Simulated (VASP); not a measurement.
# Si48H21CN in VASP: a series of runs, part 3 of 3

VASP 6.6.1. Earlier steps stand in the parts before.

## (4) Single point, LDA

INCAR

```
PREC = Accurate ; ENCUT = 520
EDIFF = 1E-6 ; ISMEAR = 0
SIGMA = 0.03 ; LREAL = Auto
LASPH = T ; NELM = 120
ALGO = Normal ; ISIF = 2
LWAVE = F ; LCHARG = T
GGA = CA ; LELF = T
LVHAR = T ; NBANDS = 152
GGA_COMPAT = F ; NELMDL = -8
```

KPOINTS

```
Automatic mesh
0
Gamma
  1 1 1
```

POSCAR

```
Si48H21CN
1.0
    7.6805940000      7.6805940000      0.0000000000
   -7.6805940000      7.6805940000      0.0000000000
    0.0000000000      0.0000000000     23.4276500000
Si H N C
48 21 1 1
Direct
   -0.3138171300      0.3154936800      0.4098998100
   -0.1851206300     -0.3167594300      0.4095520600
    0.0479711500     -0.0467131100      0.4327544000
    0.3173242200      0.1870652700      0.4094219000
   -0.0362414000     -0.4596418200      0.4388987600
    0.2012044800     -0.2041972500      0.4214495400
    0.4613446700      0.0400396300      0.4386601200
    0.5393864000     -0.5382441200      0.4407023000
   -0.1239770200      0.3896703400      0.3775963000
   -0.1149377400     -0.1264883800      0.3770522200
    0.1273674100      0.1157929700      0.3769321000
    0.3899916100      0.3768397800      0.3774355500
    0.1131442300     -0.3736498200      0.3756113800
    0.3740811100     -0.1139171600      0.3783295800
    0.6115212300      0.1261998000      0.3768443100
    0.6248412900     -0.3893143100      0.3774913000
   -0.0001123200      0.2514546500      0.3241701800
    0.0009105800     -0.2507634400      0.3123314200
    0.2508210500     -0.0033541300      0.3136129000
    0.4991876000      0.2502137100      0.3118695100
    0.2499735100     -0.5008290400      0.3240967300
    0.5006800900     -0.2494664400      0.3249506200
    0.7490210000      0.0005380500      0.3241862500
    0.7501580800     -0.5000235800      0.3120462100
   -0.1264055900      0.1267188400      0.2647667600
   -0.1238722300     -0.3756629400      0.2563111300
    0.1238164900     -0.1240088200      0.2565590800
    0.3749544000      0.1222251700      0.2570633900
    0.1270210900     -0.6268399400      0.2640885500
    0.3736677500     -0.3730242100      0.2649463200
    0.6264446700     -0.1266693700      0.2644566300
    0.6234342100     -0.6236419000      0.2561106600
   -0.2486648900      0.2486945600      0.2024484100
   -0.2514306500     -0.2486737300      0.2023224800
   -0.0035074900      0.0037588100      0.2027792400
    0.2490607300      0.2504144400      0.2024484800
    0.0036794100     -0.5033178100      0.2026570800
    0.2513507200     -0.2513170900      0.2024797100
    0.5032314900     -0.0035782700      0.2027823500
    0.4960084000     -0.4957271100      0.2026690600
   -0.1250000000      0.3750000000      0.1455080000
   -0.1250000000     -0.1250000000      0.1455080000
    0.1250000000      0.1250000000      0.1455080000
    0.3750000000      0.3750000000      0.1455080000
    0.1250000000     -0.3750000000      0.1455080000
    0.3750000000     -0.1250000000      0.1455080000
    0.6250000000      0.1250000000      0.1455080000
    0.6250000000     -0.3750000000      0.1455080000
   -0.0483720000      0.2983720000      0.1067120000
   -0.2016280000      0.4516280000      0.1067120000
   -0.0483720000     -0.2016280000      0.1067120000
   -0.2016280000     -0.0483720000      0.1067120000
    0.2016280000      0.0483720000      0.1067120000
    0.0483720000      0.2016280000      0.1067120000
    0.4516280000      0.2983720000      0.1067120000
    0.2983720000      0.4516280000      0.1067120000
    0.2016280000     -0.4516280000      0.1067120000
    0.0483720000     -0.2983720000      0.1067120000
    0.4516280000     -0.2016280000      0.1067120000
    0.2983720000     -0.0483720000      0.1067120000
    0.7016280000      0.0483720000      0.1067120000
    0.5483720000      0.2016280000      0.1067120000
    0.7016280000     -0.4516280000      0.1067120000
    0.5483720000     -0.2983720000      0.1067120000
    0.1452526700     -0.2934840600      0.5115633400
    0.1089310900     -0.1115977700      0.4974752500
    0.3639998400     -0.1316657400      0.5237501800
    0.2918392300     -0.2170774000      0.5795553900
    0.3747755500     -0.2951728700      0.5243779500
    0.2000262800     -0.2206708800      0.4998608300
    0.3136981800     -0.2167131400      0.5338063600
```

Potentials or basis: VASP PAW LDA potentials, release 64 (Si, H, N, C).

On the command line:

```sh
cat potpaw_LDA.64/Si/POTCAR potpaw_LDA.64/H/POTCAR potpaw_LDA.64/N/POTCAR potpaw_LDA.64/C/POTCAR > POTCAR
mpirun -np 1 vasp_gam > vasp.out
```

OUTCAR:

```text
PREC = Accurate
   ENCUT = 520
   EDIFF = 1E-6
   ISMEAR = 0
   LREAL = Auto
   LASPH = T
   NELM = 120
   ISIF = 2
   GGA = CA
   NELMDL = -8

 ion  position               nearest neighbor table
   1  0.686  0.315  0.410-   9 2.34  15 2.34   8 2.36  24 3.12  20 3.15
   2  0.815  0.683  0.410-  10 2.33  16 2.33   5 2.34  24 3.11  18 3.13
   3  0.048  0.953  0.433-  66 1.80  11 2.36  10 2.36   6 2.40
[... 507 lines left out ...]
  -------------------------------------------------------------------------------------
  Total        8.2668581     -4.4148627    -11.2047824     -0.2782209     -0.2478403     -0.6887944
  in kB        4.7918446     -2.5590540     -6.4947983     -0.1612694     -0.1436595     -0.3992564
  external PRESSURE =      -1.4206692 kB  Pullay stress =       0.0000000 kB

 VOLUME and BASIS-vectors are now :
 -----------------------------------------------------------------------------
  energy-cutoff  :      520.00
  volume of cell :     2764.07
      direct lattice vectors                 reciprocal lattice vectors
     7.680594000  7.680594000  0.000000000     0.065099132  0.065099132  0.000000000
    -7.680594000  7.680594000  0.000000000    -0.065099132  0.065099132  0.000000000
     0.000000000  0.000000000 23.427650000     0.000000000  0.000000000  0.042684606

 POSITION                                       TOTAL-FORCE (eV/Angst)
 -----------------------------------------------------------------------------------
      2.84711      7.69347      9.60299        -0.191245      0.009597     -0.211093
      1.01106     11.50645      9.59484         0.187934     -0.001213     -0.246129
     -6.95336      7.69026     10.13842         0.316233     -0.011162      0.055969
      1.00047      3.87401      9.59179         0.187671      0.002275     -0.247438
      3.25197     11.55251     10.28237        -0.158309      0.011447     -0.235035
     -4.56687      7.65761      9.87357        -0.119450     -0.005992      0.255466
[... 63 lines left out ...]
     -4.44939      7.52203     11.71056         0.028445      0.481091     -0.132409
     -3.60672      8.42550     12.50583        -0.382501     -0.397259     -0.348531
 -----------------------------------------------------------------------------------
    total drift:                               -0.001757     -0.005783      0.035197

  FREE ENERGIE OF THE ION-ELECTRON SYSTEM (eV)
  ---------------------------------------------------
  free  energy   TOTEN  =      -363.3038447898 eV

  energy  without entropy=     -363.3038447898  energy(sigma->0) =     -363.30384479
```

OSZICAR:

```text
N       E                     dE             d eps       ncg     rms          rms(c)
DAV:   1     0.128712740789E+04    0.12871E+04   -0.84901E+04   304   0.115E+03
DAV:   2    -0.219570364007E+03   -0.15067E+04   -0.14382E+04   376   0.211E+02
DAV:   3    -0.374359688530E+03   -0.15479E+03   -0.15242E+03   408   0.667E+01
[... 26 lines left out ...]
DAV:  30    -0.363303824564E+03   -0.28542E-04   -0.57346E-06   352   0.409E-03    0.254E-03
DAV:  31    -0.363303833588E+03   -0.90233E-05   -0.44246E-07   272   0.121E-03    0.253E-03
DAV:  32    -0.363303840467E+03   -0.68790E-05   -0.31279E-07   248   0.108E-03    0.150E-03
DAV:  33    -0.363303844405E+03   -0.39382E-05   -0.49329E-07   264   0.131E-03    0.265E-04
DAV:  34    -0.363303844790E+03   -0.38493E-06   -0.72943E-08   224   0.540E-04
   1 F= -.36330384E+03 E0= -.36330384E+03  d E =-.331459E-17
```

stdout:

```text
POSCAR found type information on POSCAR SiH N C
 POSCAR found :  4 types and      71 ions
 scaLAPACK will be used
 LDA part: xc-table for (Slater(with rela. corr.)+CA(PZ))
 , standard interpolation
 POSCAR, INCAR and KPOINTS ok, starting setup
 FFT: planning ... GRIDC
 FFT: planning ... GRID_SOFT
 FFT: planning ... GRID
 WAVECAR not read
 entering main loop
```

Wall time 26 min (1 thread of Oxide Virtual Turin-like, shared host); peak memory 1.5 GiB.

What came out:

```
Free energy   : -363.3038 eV
Largest force : 0.652 eV/Å
```

Forces on the atoms (eV/Å):
```
Si  -0.191  0.010 -0.211
Si   0.188 -0.001 -0.246
Si   0.316 -0.011  0.056
Si   0.188  0.002 -0.247
Si  -0.158  0.011 -0.235
Si  -0.119 -0.006  0.255
Si  -0.147 -0.022 -0.217
Si   0.146  0.002 -0.245
Si  -0.121 -0.020  0.029
Si   0.116  0.001  0.029
Si   0.115 -0.001  0.034
Si   0.126 -0.035  0.024
Si  -0.090 -0.020  0.030
Si  -0.082  0.028  0.033
Si  -0.120  0.019  0.021
Si   0.125  0.031  0.029
Si   0.004  0.004 -0.003
Si  -0.032 -0.052  0.096
Si  -0.040  0.048  0.098
Si  -0.007 -0.019  0.155
Si   0.001  0.001 -0.004
Si   0.003 -0.001 -0.008
Si   0.005 -0.001 -0.002
Si  -0.006  0.011  0.153
Si   0.001 -0.001 -0.006
Si   0.000  0.000 -0.010
Si   0.009 -0.004 -0.013
Si   0.000  0.002 -0.009
Si  -0.001 -0.005 -0.004
Si   0.001 -0.001 -0.008
Si  -0.003  0.005 -0.004
Si   0.010 -0.002 -0.011
Si  -0.008  0.000 -0.045
Si   0.011  0.000 -0.042
Si   0.008  0.001 -0.041
Si   0.006 -0.005 -0.044
Si  -0.009  0.002 -0.042
Si  -0.010  0.001 -0.044
Si  -0.008 -0.001 -0.041
Si   0.012  0.001 -0.042
Si   0.300  0.023  0.200
Si  -0.293  0.010  0.196
Si  -0.283 -0.005  0.163
Si  -0.280 -0.012  0.215
Si   0.296  0.028  0.171
Si   0.290 -0.012  0.180
Si   0.290 -0.026  0.218
Si  -0.322  0.005  0.159
H   -0.132 -0.021 -0.043
H    0.108  0.019  0.047
H   -0.110  0.032  0.046
H    0.132 -0.016 -0.043
H   -0.111 -0.039  0.041
H    0.132  0.023 -0.043
H   -0.109  0.034  0.044
H    0.141 -0.036 -0.034
H   -0.144  0.021 -0.045
H    0.114 -0.016  0.040
H   -0.140 -0.021 -0.043
H    0.112  0.020  0.040
H   -0.131  0.016 -0.040
H    0.108 -0.018  0.046
H   -0.107 -0.024  0.048
H    0.144  0.020 -0.046
H   -0.002 -0.222  0.031
H    0.044 -0.004 -0.295
H   -0.039  0.194 -0.054
H   -0.021 -0.015  0.105
H    0.131 -0.015 -0.038
N    0.028  0.481 -0.132
C   -0.383 -0.397 -0.349
```

Levels at points of the mesh, in eV from the Fermi level:
| k point | band 107 | band 108 | band 109 | band 110 | band 111 | band 112 | band 113 | band 114 | band 115 | band 116 |
| --- | --- | --- | --- | --- | --- | --- | --- | --- | --- | --- |
| (0.00, 0.00, 0.00) | -0.57 | -0.38 | -0.37 | -0.26 | -0.18 | 0.28 | 0.94 | 1.00 | 1.07 | 1.10 |

Caveat: the k points lie up to 0.58 Å⁻¹ apart; there is no dipole correction, which matters where the two faces differ.

## (5) Overview

```csv
level,potentials or basis,cell,largest force (eV/Å)
PBE+D3(BJ),"VASP PAW PBE potentials, release 64 (Si, H, N, C)","as given, atomic positions A",0.33
LDA,"VASP PAW LDA potentials, release 64 (Si, H, N, C)","as given, atomic positions B",0.66
LDA,"VASP PAW LDA potentials, release 64 (Si, H, N, C)","as given, atomic positions C",0.65
```

Alike in all rows: task single point; no spin polarisation; k mesh 1 × 1 × 1; cutoff (eV) 520; smearing gaussian 0.03 eV.

Caveats: all runs use coarse meshes; there is no dipole correction, which matters where the two faces differ.

Total energies depend on the potentials used, so only differences within one code and one set of settings carry meaning.
